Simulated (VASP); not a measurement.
# Na2GeBr6 (Fm-3m) in VASP: single point with PBE

Aim: the single point of Na2GeBr6 with PBE.

Program: VASP 6.6.1. These are calculated values, not measurements. Logs are shortened: lines on timing, memory, paths and dates and some standing lists are left out, and cuts for length are marked.

### Step 1. The cell of the first run

It takes space group Fm-3m (No. 225, cubic). Conventional cell: a = 9.841 Å, b = 9.841 Å, c = 9.841 Å, α = 90.00°, β = 90.00°, γ = 90.00°. Br (site symmetry 4mm) has 1 Ge at 2.41 Å within 3.2 Å. Within 3.2 Å of Ge (site symmetry m-3m) lie 6 Br at 2.41 Å. Within 4.6 Å of Na (site symmetry -43m) lie 12 Br at 3.48 Å and 4 Ge at 4.26 Å.

### Step 2. Single point, PBE

Input file INCAR:

```
SYSTEM = Na2GeBr6
PREC     = Accurate       ! precision mode
ENCUT    = 500            ! plane-wave cutoff, eV
EDIFF    = 1E-6           ! SCF threshold, eV
ISMEAR   = -1             ! smearing method
SIGMA    = 0.0325         ! smearing width, eV
LREAL    = .False.        ! projectors in reciprocal space
LASPH    = .True.         ! aspherical terms in the spheres
NELM     = 120            ! most SCF steps
ALGO     = Normal         ! electronic algorithm
ISIF     = 2              ! what is computed and relaxed
LWAVE    = .False.        ! write WAVECAR
LCHARG   = .False.        ! write CHGCAR
GGA      = PE             ! functional
NELECT   = 68.0         
NBANDS   = 45             ! bands
GGA_COMPAT= .False.
```

Input file KPOINTS:

```
Automatic mesh
0
Gamma
  6 6 6
  0 0 0
```

Input file POSCAR:

```
Na2GeBr6
1.0
    0.0000000000      4.9206720000      4.9206720000
    4.9206720000      0.0000000000      4.9206720000
    4.9206720000      4.9206720000      0.0000000000
Br Ge Na
6 1 2
Direct
    0.7453500000      0.2546500000      0.2546500000
    0.2546500000      0.7453500000      0.2546500000
    0.2546500000      0.7453500000      0.7453500000
    0.7453500000      0.2546500000      0.7453500000
    0.2546500000      0.2546500000      0.7453500000
    0.7453500000      0.7453500000      0.2546500000
    0.5000000000      0.5000000000      0.5000000000
    0.2500000000      0.2500000000      0.2500000000
    0.7500000000      0.7500000000      0.7500000000
```

Potentials or basis: VASP PAW PBE potentials, release 64 (Br, Ge_d, Na_pv).

The run is started by

```bash
$ cat potpaw_PBE.64/Br/POTCAR potpaw_PBE.64/Ge_d/POTCAR potpaw_PBE.64/Na_pv/POTCAR > POTCAR
$ mpirun -np 1 vasp_std > vasp.out
```

OUTCAR:

```text
SYSTEM = Na2GeBr6
   PREC = Accurate
   ENCUT = 500
   EDIFF = 1E-6
   ISMEAR = -1
   LREAL = .False.
   LASPH = .True.
   NELM = 120
   ISIF = 2
   GGA = PE
   NELECT = 68.0

 ion  position               nearest neighbor table
   1  0.745  0.255  0.255-   7 2.41
   2  0.255  0.745  0.255-   7 2.41
   3  0.255  0.745  0.745-   7 2.41
   4  0.745  0.255  0.745-   7 2.41
   5  0.255  0.255  0.745-   7 2.41
   6  0.745  0.745  0.255-   7 2.41
   7  0.500  0.500  0.500-   1 2.41   2 2.41   3 2.41   4 2.41   5 2.41   6 2.41
   8  0.250  0.250  0.250-
   9  0.750  0.750  0.750-

  LATTYP: Found a face centered cubic cell.
 ALAT       =     9.8413440000

  Lattice vectors:

 A1 = (   0.0000000000,   4.9206720000,   4.9206720000)
 A2 = (   4.9206720000,   0.0000000000,   4.9206720000)
 A3 = (   4.9206720000,   4.9206720000,   0.0000000000)

Analysis of symmetry for initial positions (statically):
=====================================================================
 Subroutine PRICEL returns:
 Original cell was already a primitive cell.

 Routine SETGRP: Setting up the symmetry group for a
 face centered cubic supercell.

 Subroutine GETGRP returns: Found 48 space group operations
 (whereof 48 operations were pure point group operations)
 out of a pool of 48 trial point group operations.

The static configuration has the point symmetry O_h .

Analysis of symmetry for dynamics (positions and initial velocities):
=====================================================================
 Subroutine PRICEL returns:
 Original cell was already a primitive cell.

 Routine SETGRP: Setting up the symmetry group for a
 face centered cubic supercell.

 Subroutine GETGRP returns: Found 48 space group operations
 (whereof 48 operations were pure point group operations)
 out of a pool of 48 trial point group operations.

The dynamic configuration has the point symmetry O_h .

 Subroutine INISYM returns: Found 48 space group operations
 (whereof 48 operations are pure point group operations),
 and found     1 'primitive' translations

----------------------------------------------------------------------------------------

                                     Primitive cell

[... 96 lines left out ...]
   LREAL  =      F    real-space projection
   EDIFFG = 0.1E-04   stopping-criterion for IOM
   NSW    =      0    number of steps for IOM
   IBRION =     -1    ionic relax: 0-MD 1-quasi-New 2-CG
   NFREE  =      0    steps in history (QN), initial steepest desc. (CG)
   ISIF   =      2    stress and relaxation
   ISYM   =      2    0-nonsym 1-usesym 2-fastsym
   POTIM  = 0.5000    time-step for ionic-motion
   TEBEG  =    0.0;   TEEND  =   0.0 temperature during run
   PSTRESS=    0.0 pullay stress
   NELECT =      68.0000    total number of electrons
   NUPDOWN=      -1.0000    fix difference up-down
   EMIN   =  10.00;   EMAX   =-10.00  energy-range for DOS
   EFERMI =   0.00;   METHOD = LEGACY
   ISMEAR =    -1;   SIGMA  =   0.03  broadening in eV -4-tet -1-fermi 0-gaus
   EFERMI_NEDOS =   21; number of points for ismear=-14 and -15
   IALGO  =     38    algorithm
   IMIX   =      4    mixing-type and parameters
     AMIX     =   0.40;   BMIX     =  1.00
     AMIX_MAG =   1.60;   BMIX_MAG =  1.00
  volume/ion in A,a.u.               =      26.48       178.67
  Fermi-wavevector in a.u.,A,eV,Ry     =   1.077813  2.036771 15.805625  1.161681
  Thomas-Fermi vector in A             =   2.213735
   LORBIT       =      0    0 simple, 1 ext, 2 COOP (PROOUT), +10 PAW based schemes
   GGA     = PE    functional components
   LHFCALC =     F    Hartree Fock is set to
   AEXX    =    0.0000 exact exchange contribution
   IVDW    =     0    specifies the selected vdW correction
   LEPSILON=     F    determine dielectric tensor
   LRPA    =     F    only Hartree local field effects (RPA)
 non-spin polarized calculation
  energy-cutoff  :      500.00
  volume of cell :      238.29
 maximum number of plane-waves:      6066
 NGX is ok and might be reduce to    54

 number of electron      67.9999985 magnetization

 Free energy of the ion-electron system (eV)
  ---------------------------------------------------
  ext. energy  EPLUGINS =         0.00000000
  ---------------------------------------------------
  free energy    TOTEN  =       -26.10110410 eV

  energy without entropy =      -26.07507196  energy(sigma->0) =      -26.08808803

 E-fermi :   0.5576     XC(G=0):  -8.3264

 val. band max:        0.5077460775   @ k =   0.5000   0.0000   0.0000
 cond. band min:       0.5693968117   @ k =  -0.1667   0.1667   0.0000
 fundamental gap:      0.0616507343
 Fermi energy:         0.5576453115

 k-point     1 :       0.0000    0.0000    0.0000
  band No.  band energies     occupation
      1     -23.6522      2.00000
      2     -23.6522      2.00000
      3     -23.5911      2.00000
      4     -23.5911      2.00000
      5     -23.5911      2.00000
      6     -21.2907      2.00000
[... 757 lines left out ...]
     44       8.6676      0.00000
     45       9.2476      0.00000

------------------------ aborting loop because EDIFF is reached ----------------------------------------

  FORCE on cell =-STRESS in cart. coord.  units (eV):
  Direction    XX          YY          ZZ          XY          YZ          ZX
  --------------------------------------------------------------------------------------
  -------------------------------------------------------------------------------------
  Total       -9.5083157     -9.5083157     -9.5083157     -0.0000000      0.0000000      0.0000000
  in kB      -63.9309165    -63.9309165    -63.9309165     -0.0000000      0.0000000      0.0000000
  external PRESSURE =     -63.9309165 kB  Pullay stress =       0.0000000 kB

 VOLUME and BASIS-vectors are now :
 -----------------------------------------------------------------------------
  energy-cutoff  :      500.00
  volume of cell :      238.29
      direct lattice vectors                 reciprocal lattice vectors
     0.000000000  4.920672000  4.920672000    -0.101612138  0.101612138  0.101612138
     4.920672000  0.000000000  4.920672000     0.101612138 -0.101612138  0.101612138
     4.920672000  4.920672000  0.000000000     0.101612138  0.101612138 -0.101612138

 POSITION                                       TOTAL-FORCE (eV/Angst)
 -----------------------------------------------------------------------------------
      2.50610      4.92067      4.92067        -0.629801     -0.000000      0.000000
      4.92067      2.50610      4.92067        -0.000000     -0.629801      0.000000
      7.33525      4.92067      4.92067         0.629801     -0.000000      0.000000
      4.92067      7.33525      4.92067        -0.000000      0.629801      0.000000
      4.92067      4.92067      2.50610        -0.000000     -0.000000     -0.629801
      4.92067      4.92067      7.33525        -0.000000     -0.000000      0.629801
      4.92067      4.92067      4.92067        -0.000000     -0.000000      0.000000
      2.46034      2.46034      2.46034         0.000000      0.000000     -0.000000
      7.38101      7.38101      7.38101         0.000000      0.000000     -0.000000
 -----------------------------------------------------------------------------------
    total drift:                                0.000000     -0.000000      0.000000

  FREE ENERGIE OF THE ION-ELECTRON SYSTEM (eV)
  ---------------------------------------------------
  free  energy   TOTEN  =       -26.1011041015 eV

  energy  without entropy=      -26.0750719645  energy(sigma->0) =      -26.08808803
```

OSZICAR:

```text
N       E                     dE             d eps       ncg     rms          rms(c)
DAV:   1     0.688248418002E+03    0.68825E+03   -0.30086E+04  1791   0.187E+03
DAV:   2     0.805720497015E+02   -0.60768E+03   -0.57724E+03  1626   0.568E+02
DAV:   3    -0.203983683120E+02   -0.10097E+03   -0.99496E+02  1676   0.167E+02
DAV:   4    -0.258145885059E+02   -0.54162E+01   -0.53656E+01  1752   0.462E+01
DAV:   5    -0.259476757613E+02   -0.13309E+00   -0.13272E+00  1795   0.693E+00    0.101E+01
DAV:   6    -0.261339516883E+02   -0.18628E+00   -0.53237E-01  2028   0.640E+00    0.635E+00
DAV:   7    -0.261032726597E+02    0.30679E-01   -0.28716E-01  1971   0.294E+00    0.510E-01
DAV:   8    -0.261008330166E+02    0.24396E-02   -0.28710E-02  1836   0.147E+00    0.344E-01
DAV:   9    -0.261009691855E+02   -0.13617E-03   -0.34236E-03  1907   0.314E-01    0.103E-01
DAV:  10    -0.261010842005E+02   -0.11502E-03   -0.48420E-04  1814   0.123E-01    0.502E-02
DAV:  11    -0.261011007657E+02   -0.16565E-04   -0.36257E-05  1787   0.391E-02    0.169E-02
DAV:  12    -0.261011043818E+02   -0.36161E-05   -0.20085E-05  1782   0.291E-02    0.522E-03
DAV:  13    -0.261011041015E+02    0.28031E-06   -0.88076E-07  1259   0.915E-03
   1 F= -.26101104E+02 E0= -.26088088E+02  d E =-.260321E-01
```

It took 3.9 min on 1 thread of Intel Xeon (Emerald Rapids), shared host; peak memory 0.47 GiB.

Results:

```
Free energy   : -26.1011 eV
Largest force : 0.630 eV/Å
```

Forces in eV/Å, atoms in the order of the input:
```
Br  -0.630  0.000  0.000
Br   0.000 -0.630  0.000
Br   0.630  0.000  0.000
Br   0.000  0.630  0.000
Br   0.000  0.000 -0.630
Br   0.000  0.000  0.630
Ge   0.000  0.000  0.000
Na   0.000  0.000  0.000
Na   0.000  0.000  0.000
```

Caveat: the cell carries a net charge on a neutralising background, which shifts energy and pressure; the cell is charged against a uniform background, so pressure and absolute levels hang on convention; semilocal functionals underestimate gaps, and a narrow one can read as zero.
